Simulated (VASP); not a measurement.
Wanted: the native input for a VASP 6.6.1 run.

- Task: single point
- Functional: PBE
- Potentials or basis: VASP PAW PBE potentials, release 64 (Be)
- Cutoff: 520 eV
- k mesh: 20 × 20 × 20
- Occupations: fermi-dirac, width 0.05 eV
- Spin: no spin polarisation
- Dipole correction: no
- Further INCAR settings: ALGO = Normal; EDIFF = 1e-06; NBANDS = 7

The structure of Be lies in POSCAR:

```
Be
1.0
   -1.2666876287      1.2666876287      1.2666876287
    1.2666876287     -1.2666876287      1.2666876287
    1.2666876287      1.2666876287     -1.2666876287
Be
1
Direct
    0.0000000000      0.0000000000      0.0000000000
```

This isn't the form of Be at room conditions, which is hcp.

The input as run:

INCAR

```
SYSTEM = Be
PREC = Accurate
ENCUT = 520
EDIFF = 1E-6
ISMEAR = -1
SIGMA = 0.05
LREAL = .FALSE.
LASPH = .TRUE.
NELM = 80
ALGO = Normal
ISIF = 2
LWAVE = .FALSE.
LCHARG = .FALSE.
GGA = PE
NBANDS = 7
```

KPOINTS

```
Automatic mesh
0
G
  20 20 20
  0 0 0
```

Potentials or basis: VASP PAW PBE potentials, release 64 (Be).

Run with:

```sh
$ cat potpaw_PBE.64/Be/POTCAR > POTCAR
$ mpirun -np 1 vasp_std > vasp.out
```

It gave:

```yaml
Pressure: -4.4 GPa
Band_gap_on_the_k_mesh: zero (bands 1 and 2 overlap by 5.12 eV)
```

Caveat: the cell stands under tension.

It took 6.8 s on 1 thread of Intel Xeon 8259CL, with other jobs on the host, peak memory 0.11 GiB.
